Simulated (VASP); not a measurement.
# TmI4 (P-43m) in VASP: a series of runs

Runs on TmI4. Level: PBE. Tasks: single point.

Program: VASP 6.6.1. These are calculated values, not measurements. Logs are shortened: lines on timing, memory, paths and dates and some standing lists are left out, and cuts for length are marked.

## Step 1: The cell of the first run

Symmetry: P-43m, No. 215, cubic system. Conventional cell: a = 6.475 Å, b = 6.475 Å, c = 6.475 Å, α = 90.00°, β = 90.00°, γ = 90.00°. Tm (site symmetry -43m) has 4 I at 2.84 Å within 3.7 Å. I (site symmetry 3m) has 1 Tm at 2.84 Å within 3.7 Å.

The cell was generated, and may not be a known phase.

## Step 2: Single point, PBE

INCAR

```
ALGO = Normal
EDIFF = 1E-6
ENCUT = 520
GGA = PE
ISIF = 2
ISMEAR = 0
LASPH = T
LCHARG = F
LREAL = F
LWAVE = F
NBANDS = 34
NELM = 100
PREC = Accurate
SIGMA = 0.1
```

KPOINTS

```
k-points
0
Gamma
  6 6 6
```

POSCAR

```
TmI4
1.0
    6.4754359813      0.0000000000      0.0000000000
    0.0000000000      6.4754359813      0.0000000000
    0.0000000000      0.0000000000      6.4754359813
Tm I
1 4
Direct
    0.0000000000      0.0000000000      0.0000000000
    0.2531422974      0.2531422974      0.2531422974
    0.7468577026      0.7468577026      0.2531422974
    0.2531422974      0.7468577026      0.7468577026
    0.7468577026      0.2531422974      0.7468577026
```

Potentials or basis: VASP PAW PBE potentials, release 64 (Tm, I).

The run is started by

```bash
cat potpaw_PBE.64/Tm/POTCAR potpaw_PBE.64/I/POTCAR > POTCAR
mpirun -np 1 vasp_std > vasp.out
```

OUTCAR:

```text
EDIFF = 1E-6
   ENCUT = 520
   GGA = PE
   ISIF = 2
   ISMEAR = 0
   LASPH = T
   LREAL = F
   NELM = 100
   PREC = Accurate

 ion  position               nearest neighbor table
   1  0.000  0.000  0.000-   2 2.84   3 2.84   4 2.84   5 2.84
   2  0.253  0.253  0.253-   1 2.84
   3  0.747  0.747  0.253-   1 2.84
   4  0.253  0.747  0.747-   1 2.84
   5  0.747  0.253  0.747-   1 2.84

  LATTYP: Found a simple cubic cell.
 ALAT       =     6.4754359813

  Lattice vectors:

 A1 = (   6.4754359813,   0.0000000000,   0.0000000000)
 A2 = (   0.0000000000,   6.4754359813,   0.0000000000)
 A3 = (   0.0000000000,   0.0000000000,   6.4754359813)

Analysis of symmetry for initial positions (statically):
=====================================================================
 Subroutine PRICEL returns:
 Original cell was already a primitive cell.

 Routine SETGRP: Setting up the symmetry group for a
 simple cubic supercell.

 Subroutine GETGRP returns: Found 24 space group operations
 (whereof 24 operations were pure point group operations)
 out of a pool of 48 trial point group operations.

The static configuration has the point symmetry T_d .

Analysis of symmetry for dynamics (positions and initial velocities):
=====================================================================
 Subroutine PRICEL returns:
 Original cell was already a primitive cell.

 Routine SETGRP: Setting up the symmetry group for a
 simple cubic supercell.

 Subroutine GETGRP returns: Found 24 space group operations
 (whereof 24 operations were pure point group operations)
 out of a pool of 48 trial point group operations.

The dynamic configuration has the point symmetry T_d .

 Subroutine INISYM returns: Found 24 space group operations
 (whereof 24 operations are pure point group operations),
 and found     1 'primitive' translations

----------------------------------------------------------------------------------------

                                     Primitive cell

  volume of cell :     271.5233

  direct lattice vectors                    reciprocal lattice vectors
     6.475435981  0.000000000  0.000000000     0.154429756  0.000000000  0.000000000
     0.000000000  6.475435981  0.000000000     0.000000000  0.154429756  0.000000000
     0.000000000  0.000000000  6.475435981     0.000000000  0.000000000  0.154429756

  length of vectors
     6.475435981  6.475435981  6.475435981     0.154429756  0.154429756  0.154429756

  position of ions in fractional coordinates (direct lattice)
     0.000000000  0.000000000  0.000000000
     0.253142297  0.253142297  0.253142297
     0.746857703  0.746857703  0.253142297
     0.253142297  0.746857703  0.746857703
     0.746857703  0.253142297  0.746857703

  ion indices of the primitive-cell ions
   primitive index   ion index
                 1           1
                 2           2
                 3           3
                 4           4
                 5           5

----------------------------------------------------------------------------------------

 KPOINTS: k-points

Automatic generation of k-mesh.
 Grid dimensions read from file:
 generate k-points for:    6    6    6

 Generating k-lattice:

  Cartesian coordinates                     Fractional coordinates (reciprocal lattice)
     0.025738293  0.000000000  0.000000000     0.166666667  0.000000000  0.000000000
     0.000000000  0.025738293  0.000000000     0.000000000  0.166666667  0.000000000
     0.000000000  0.000000000  0.025738293     0.000000000  0.000000000  0.166666667

  Length of vectors
     0.025738293  0.025738293  0.025738293

  Shift w.r.t. Gamma in fractional coordinates (k-lattice)
     0.000000000  0.000000000  0.000000000

 Subroutine IBZKPT returns following result:
 ===========================================

 Found     20 irreducible k-points:

 Following reciprocal coordinates:
            Coordinates               Weight
  0.000000  0.000000  0.000000      1.000000
  0.166667  0.000000  0.000000      6.000000
  0.333333  0.000000  0.000000      6.000000
  0.500000  0.000000  0.000000      3.000000
  0.166667  0.166667  0.000000     12.000000
  0.333333  0.166667  0.000000     24.000000
[... 12 lines left out ...]
  0.500000  0.500000  0.333333      6.000000
  0.500000  0.500000  0.500000      1.000000
   k-points           NKPTS =     20   k-points in BZ     NKDIM =     20   number of bands    NBANDS=     34
   number of dos      NEDOS =    301   number of ions     NIONS =      5
   total plane-waves  NPLWV = 110592
   dimension x,y,z NGX =    48 NGY =   48 NGZ =   48
   dimension x,y,z NGXF=    96 NGYF=   96 NGZF=   96
   ions per type =               1   4
   NGX,Y,Z   is equivalent  to a cutoff of  12.32, 12.32, 12.32 a.u.
   NGXF,Y,Z  is equivalent  to a cutoff of  24.65, 24.65, 24.65 a.u.
 SYSTEM =  unknown system
   PREC   = accura    normal or accurate (medium, high low for compatibility)
   ISTART =      0    job   : 0-new  1-cont  2-samecut
   ICHARG =      2    charge: 1-file 2-atom 10-const
   ISPIN  =      1    spin polarized calculation?
   LNONCOLLINEAR =      F non collinear calculations
   LSORBIT =      F    spin-orbit coupling
   LASPH  =      T    aspherical Exc in radial PAW
   ENCUT  =  520.0 eV  38.22 Ry    6.18 a.u.  12.04 12.04 12.04*2*pi/ulx,y,z
   NELM   =    100;   NELMIN=  2; NELMDL= -5     # of ELM steps
   EDIFF  = 0.1E-05   stopping-criterion for ELM
   LREAL  =      F    real-space projection
   EDIFFG = 0.1E-04   stopping-criterion for IOM
   NSW    =      0    number of steps for IOM
   IBRION =     -1    ionic relax: 0-MD 1-quasi-New 2-CG
   NFREE  =      0    steps in history (QN), initial steepest desc. (CG)
   ISIF   =      2    stress and relaxation
   ISYM   =      2    0-nonsym 1-usesym 2-fastsym
   POTIM  = 0.5000    time-step for ionic-motion
   TEBEG  =    0.0;   TEEND  =   0.0 temperature during run
   PSTRESS=    0.0 pullay stress
   NELECT =      51.0000    total number of electrons
   NUPDOWN=      -1.0000    fix difference up-down
   EMIN   =  10.00;   EMAX   =-10.00  energy-range for DOS
   EFERMI =   0.00;   METHOD = LEGACY
   ISMEAR =     0;   SIGMA  =   0.10  broadening in eV -4-tet -1-fermi 0-gaus
   EFERMI_NEDOS =   21; number of points for ismear=-14 and -15
   IALGO  =     38    algorithm
   IMIX   =      4    mixing-type and parameters
     AMIX     =   0.40;   BMIX     =  1.00
     AMIX_MAG =   1.60;   BMIX_MAG =  1.00
  volume/ion in A,a.u.               =      54.30       366.47
  Fermi-wavevector in a.u.,A,eV,Ry     =   0.937553  1.771718 11.959600  0.879006
  Thomas-Fermi vector in A             =   2.064676
   LORBIT       =      0    0 simple, 1 ext, 2 COOP (PROOUT), +10 PAW based schemes
   GGA     = PE    functional components
   LHFCALC =     F    Hartree Fock is set to
   AEXX    =    0.0000 exact exchange contribution
   IVDW    =     0    specifies the selected vdW correction
   LEPSILON=     F    determine dielectric tensor
   LRPA    =     F    only Hartree local field effects (RPA)
 non-spin polarized calculation
 Gauss-broadening in eV      SIGMA  =   0.10
  energy-cutoff  :      520.00
  volume of cell :      271.52
 maximum number of plane-waves:      7400
   NGX = 25   NGY = 25   NGZ = 25

 number of electron      50.9999989 magnetization

 Free energy of the ion-electron system (eV)
  ---------------------------------------------------
  ext. energy  EPLUGINS =         0.00000000
  ---------------------------------------------------
  free energy    TOTEN  =       -12.94326081 eV

  energy without entropy =      -12.78524282  energy(sigma->0) =      -12.86425182

 E-fermi :  -0.5228     XC(G=0):  -6.9595

 val. band max:       -0.5242576421   @ k =   0.5000   0.1667   0.1667
 cond. band min:      -0.5180475676   @ k =   0.3333   0.1667   0.1667
 fundamental gap:      0.0062100746
 Fermi energy:        -0.5228298722

 k-point     1 :       0.0000    0.0000    0.0000
  band No.  band energies     occupation
      1     -49.7605      2.00000
      2     -23.0028      2.00000
      3     -23.0028      2.00000
      4     -23.0028      2.00000
      5     -11.6711      2.00000
      6     -11.2894      2.00000
[... 26 lines left out ...]
     33       4.2087      0.00000
     34       6.1579      0.00000

 k-point     2 :       0.1667    0.0000    0.0000
  band No.  band energies     occupation
      1     -49.7605      2.00000
      2     -23.0028      2.00000
      3     -23.0028      2.00000
      4     -23.0028      2.00000
      5     -11.6480      2.00000
      6     -11.3147      2.00000
[... 26 lines left out ...]
     33       4.4091      0.00000
     34       6.3258      0.00000

 k-point     3 :       0.3333    0.0000    0.0000
  band No.  band energies     occupation
      1     -49.7605      2.00000
      2     -23.0029      2.00000
      3     -23.0027      2.00000
      4     -23.0027      2.00000
      5     -11.5859      2.00000
      6     -11.3810      2.00000
[... 26 lines left out ...]
     33       5.0232      0.00000
     34       6.5423      0.00000

 k-point     4 :       0.5000    0.0000    0.0000
  band No.  band energies     occupation
      1     -49.7605      2.00000
      2     -23.0030      2.00000
      3     -23.0027      2.00000
      4     -23.0027      2.00000
      5     -11.5279      2.00000
      6     -11.4411      2.00000
[... 26 lines left out ...]
     33       5.5929      0.00000
     34       6.2276      0.00000

 k-point     5 :       0.1667    0.1667    0.0000
  band No.  band energies     occupation
      1     -49.7605      2.00000
      2     -23.0028      2.00000
      3     -23.0028      2.00000
      4     -23.0027      2.00000
      5     -11.6262      2.00000
      6     -11.3173      2.00000
[... 473 lines left out ...]
 k-point    18 :       0.5000    0.3333    0.3333
  band No.  band energies     occupation
      1     -49.7605      2.00000
      2     -23.0029      2.00000
      3     -23.0029      2.00000
      4     -23.0029      2.00000
      5     -11.4557      2.00000
      6     -11.3836      2.00000
[... 26 lines left out ...]
     33       5.5917      0.00000
     34       6.0760      0.00000

 k-point    19 :       0.5000    0.5000    0.3333
  band No.  band energies     occupation
      1     -49.7605      2.00000
      2     -23.0029      2.00000
      3     -23.0029      2.00000
      4     -23.0029      2.00000
      5     -11.4463      2.00000
      6     -11.3644      2.00000
[... 26 lines left out ...]
     33       5.4862      0.00000
     34       6.1854      0.00000

 k-point    20 :       0.5000    0.5000    0.5000
  band No.  band energies     occupation
      1     -49.7605      2.00000
      2     -23.0029      2.00000
      3     -23.0029      2.00000
      4     -23.0029      2.00000
      5     -11.4450      2.00000
      6     -11.3633      2.00000
[... 26 lines left out ...]
     33       5.1686      0.00000
     34       6.1292      0.00000

------------------------ aborting loop because EDIFF is reached ----------------------------------------

  FORCE on cell =-STRESS in cart. coord.  units (eV):
  Direction    XX          YY          ZZ          XY          YZ          ZX
  --------------------------------------------------------------------------------------
  -------------------------------------------------------------------------------------
  Total        0.5370580      0.5370580      0.5370580      0.0000000      0.0000000     -0.0000000
  in kB        3.1690184      3.1690184      3.1690184      0.0000000      0.0000000     -0.0000000
  external PRESSURE =       3.1690184 kB  Pullay stress =       0.0000000 kB

 VOLUME and BASIS-vectors are now :
 -----------------------------------------------------------------------------
  energy-cutoff  :      520.00
  volume of cell :      271.52
      direct lattice vectors                 reciprocal lattice vectors
     6.475435981  0.000000000  0.000000000     0.154429756  0.000000000  0.000000000
     0.000000000  6.475435981  0.000000000     0.000000000  0.154429756  0.000000000
     0.000000000  0.000000000  6.475435981     0.000000000  0.000000000  0.154429756

 POSITION                                       TOTAL-FORCE (eV/Angst)
 -----------------------------------------------------------------------------------
      0.00000      0.00000      0.00000        -0.000000     -0.000000     -0.000000
      1.63921      1.63921      1.63921         0.183339      0.183339      0.183339
      4.83623      4.83623      1.63921        -0.183339     -0.183339      0.183339
      1.63921      4.83623      4.83623         0.183339     -0.183339     -0.183339
      4.83623      1.63921      4.83623        -0.183339      0.183339     -0.183339
 -----------------------------------------------------------------------------------
    total drift:                                0.000000      0.000000     -0.000000

  FREE ENERGIE OF THE ION-ELECTRON SYSTEM (eV)
  ---------------------------------------------------
  free  energy   TOTEN  =       -12.9432608120 eV

  energy  without entropy=      -12.7852428247  energy(sigma->0) =      -12.86425182
```

It took 12 min on 1 thread of Intel Xeon 6975P-C (Granite Rapids), shared host; peak memory 0.43 GiB.

Results:

| Quantity | Value |
| --- | --- |
| Free energy | -12.9433 eV |
| Pressure | 0.3 GPa |
| Largest force | 0.318 eV/Å |
| Band gap on the k mesh | zero (an odd number of electrons rules out a gap without spin polarisation) |

Forces on the atoms (eV/Å):
```
Tm   0.000  0.000  0.000
I    0.183  0.183  0.183
I   -0.183 -0.183  0.183
I    0.183 -0.183 -0.183
I   -0.183  0.183 -0.183
```

Levels at points of the mesh, in eV from the Fermi level:
```csv
k point,band 22,band 23,band 24,band 25,band 26,band 27,band 28,band 29,band 30,band 31
"(0.00, 0.00, 0.00)",-0.06,-0.06,-0.06,-0.03,-0.03,-0.03,4.53,4.70,4.70,4.70
"(0.50, 0.00, 0.00)",-0.16,-0.15,-0.13,-0.13,0.00,0.00,4.69,5.03,5.03,5.21
"(0.50, 0.50, 0.00)",-0.17,-0.16,-0.16,-0.04,-0.04,0.11,4.94,5.05,5.12,5.54
"(0.50, 0.50, 0.50)",-0.13,-0.13,-0.13,0.12,0.12,0.12,4.96,4.96,5.54,5.54
```

Caveat: spin-orbit coupling is left out, which moves the levels of the heavy elements; an odd number of electrons without spin polarisation forces a metal; a magnetic or distorted state may lie lower; the run has no spin polarisation; semilocal functionals describe open f shells poorly, which spoils levels, moments and volumes.

## Step 3: Single point, PBE

This run uses another cell than the first one, of 50.94 Å³/atom.

INCAR

```
SYSTEM = TmI4
ALGO = Normal ; EDIFF = 1E-6
ENCUT = 500 ; GGA = PE
GGA_COMPAT = .False. ; ISIF = 2
ISMEAR = 0 ; LASPH = .True.
LCHARG = .False. ; LMAXMIX = 6
LREAL = .False. ; LWAVE = .False.
NBANDS = 26 ; NELM = 200
PREC = Accurate ; SIGMA = 0.1
```

KPOINTS

```
k-points
0
Gamma
  4 4 4
  0 0 0
```

POSCAR

```
TmI4
1.0
    6.3389504269      0.0000000000      0.0000000000
    0.0000000000      6.3389504269      0.0000000000
    0.0000000000      0.0000000000      6.3389504269
Tm I
1 4
Direct
    0.0000000000      0.0000000000      0.0000000000
    0.2599802885      0.2599802885      0.2599802885
    0.7400197115      0.7400197115      0.2599802885
    0.2599802885      0.7400197115      0.7400197115
    0.7400197115      0.2599802885      0.7400197115
```

Potentials or basis: VASP PAW PBE potentials, release 64 (Tm_3, I), 4f in core.

The run is started by

```bash
cat potpaw_PBE.64/Tm_3/POTCAR potpaw_PBE.64/I/POTCAR > POTCAR
mpirun -np 1 vasp_std > vasp.out
```

Wall time 38 s (1 thread of Intel Xeon 6975P-C (Granite Rapids), shared host); peak memory 0.33 GiB.

It converged, with:

- Free energy: -14.5984 eV
- Pressure: 0.0 GPa
- Largest force: 0.092 eV/Å
- Band gap on the k mesh: zero (an odd number of electrons rules out a gap without spin polarisation)

Forces on the atoms (eV/Å):
```
Tm   0.000  0.000  0.000
I   -0.053 -0.053 -0.053
I    0.053  0.053 -0.053
I   -0.053  0.053  0.053
I    0.053 -0.053  0.053
```

Levels at points of the mesh, in eV from the Fermi level:
```
           k point  band 15  band 16  band 17  band 18  band 19  band 20  band 21  band 22  band 23  band 24
(0.00, 0.00, 0.00)    -0.35    -0.35    -0.05    -0.05    -0.05     3.98     3.98     4.18     4.18     4.18
(0.50, 0.00, 0.00)    -0.95    -0.39    -0.39    -0.06    -0.06     3.93     4.40     4.42     4.42     4.51
(0.50, 0.50, 0.00)    -0.87    -0.31    -0.31    -0.20     0.04     4.15     4.32     4.34     4.83     4.83
(0.50, 0.50, 0.50)    -0.22    -0.22     0.10     0.10     0.10     4.15     4.15     4.92     4.92     4.92
```

Caveat: spin-orbit coupling is left out, which moves the levels of the heavy elements; the 4f electrons are frozen in the core, so they carry no moment and show no levels; an odd number of electrons without spin polarisation forces a metal; a magnetic or distorted state may lie lower; the run has no spin polarisation. Spin polarisation is off, so any magnetic state and its effect on volume and gap are missing.

The gap in the log of VASP goes by the Fermi energy; the results here count the filled bands.